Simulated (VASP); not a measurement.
Input of a VASP 6.6.1 run:

Contents of INCAR:

```
  PREC = Accurate
  ENCUT = 500
  EDIFF = 1E-6
  ISMEAR = -1
  SIGMA = 0.15
  LREAL = False
  LASPH = True
  NELM = 120
  ALGO = Normal
  ISIF = 2
  LWAVE = False
  LCHARG = True
  GGA = PS
  LELF = True
  LVHAR = True
  NBANDS = 22
  GGA_COMPAT = False
```

The input KPOINTS:

```
regular mesh
0
Gamma
  11 11 5
```

The input POSCAR:

```
VH
1.0
    2.7355800000      0.0000000000      0.0000000000
   -1.3677900000      2.3690820000      0.0000000000
    0.0000000000      0.0000000000      4.9359680000
V H
2 2
Direct
    0.0000000000      0.0000000000      0.0000000000
    0.0000000000      0.0000000000      0.5000000000
    0.6666666667      0.3333333333      0.7500000000
    0.3333333333      0.6666666667      0.2500000000
```

Potentials or basis: VASP PAW PBE potentials, release 64 (V_sv, H).

The run is started by

```sh
$ cat potpaw_PBE.64/V_sv/POTCAR potpaw_PBE.64/H/POTCAR > POTCAR
$ mpirun -np 1 vasp_std > vasp.out
```

**Question.** Estimate the band gap on the k mesh.

**Answer.** Zero (bands 14 and 15 overlap by 1.09 eV).

**Question.** Predict the pressure.

**Answer.** -6.2 GPa.

Stress tensor (GPa, compression positive):
```
-5.55  0.00  0.00
 0.00 -5.55  0.00
 0.00  0.00 -7.55
```

Caveat: the cell stands under tension; the PAW data sets were made with another functional, which shifts forces and pressure a little.

The PBEsol single point behind this (4 atoms in its input) took 30 s of wall time on one MPI rank of Intel Xeon 8481C. The host was shared with other jobs, which can slow a run.
